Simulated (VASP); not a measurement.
Crystal: MnO.

```xyz
4
Lattice="4.1424 2.0712 2.0712 2.0712 4.1424 2.0712 2.0712 2.0712 4.1424" Properties=species:S:1:pos:R:3 pbc="T T T"
Mn    0.0000    0.0000    0.0000
Mn    4.1424    4.1424    4.1424
O     2.0712    2.0712    2.0712
O     6.2137    6.2137    6.2137
```

| Item | Value |
| --- | --- |
| Program | VASP 6.6.1 |
| Task | relaxation of cell and atoms |
| Functional | r2SCAN |
| Potentials or basis | VASP PAW PBE potentials, release 64 (Mn_pv, O) |
| Cutoff | 660 eV |
| k mesh | 1 × 1 × 1 |
| Occupations | fermi-dirac, width 0.05 eV |
| Spin | collinear spin, antiferromagnetic start |
| Starting moments | [1.0, -1.0, 0.0, 0.0] μB |

At the start: pressure 21.2 GPa; volume 8.89 Å³/atom.

Where does the relaxation end?

Over 8 steps the energy falls by 164.1 meV/atom and the volume is 9.47 Å³/atom (+6.6 %); space group Fm-3m (No. 225, to 0.1 Å) before, R-3m (No. 166, to 0.1 Å); moment 0.00 μB per cell.

Step by step:
```tsv
step	energy change (eV)	largest force (eV/Å)	pressure (GPa)	volume (Å³)
1	0.0000	0.0000	21.15	35.54
2	-0.5277	0.0000	-8.40	41.75
3	-0.5557	0.0000	-4.11	40.39
4	-0.6238	0.0000	-2.32	39.24
5	-0.6530	0.0000	-0.59	38.24
6	-0.6565	0.0000	0.39	37.74
7	-0.6565	0.0000	0.28	37.79
8	-0.6566	0.0000	-0.16	37.89
```

Final structure:
```cif
data_structure
_symmetry_space_group_name_H-M 'P 1'
_symmetry_Int_Tables_number 1
_cell_length_a 4.7320
_cell_length_b 4.7320
_cell_length_c 4.7320
_cell_angle_alpha 39.091
_cell_angle_beta 39.091
_cell_angle_gamma 39.091
_cell_volume 37.89
loop_
_atom_site_label
_atom_site_type_symbol
_atom_site_fract_x
_atom_site_fract_y
_atom_site_fract_z
_atom_site_occupancy
Mn1 Mn 0.00000 0.00000 0.00000 1
Mn2 Mn 0.50000 0.50000 0.50000 1
O1 O 0.25000 0.25000 0.25000 1
O2 O 0.75000 0.75000 0.75000 1
```

Caveat: the k points lie up to 2.34 Å⁻¹ apart in the final cell, too coarse for converged energies, forces and pressures; the PAW data sets were made with another functional, which shifts forces and pressure a little.

Time and hardware: the r2SCAN cell relaxation behind this (4 atoms in its input) took 20 min on one MPI rank of Intel Xeon 8481C. The command was `mpirun -np 1 vasp_gam > vasp.out`. The host was shared with other jobs, which can slow a run.
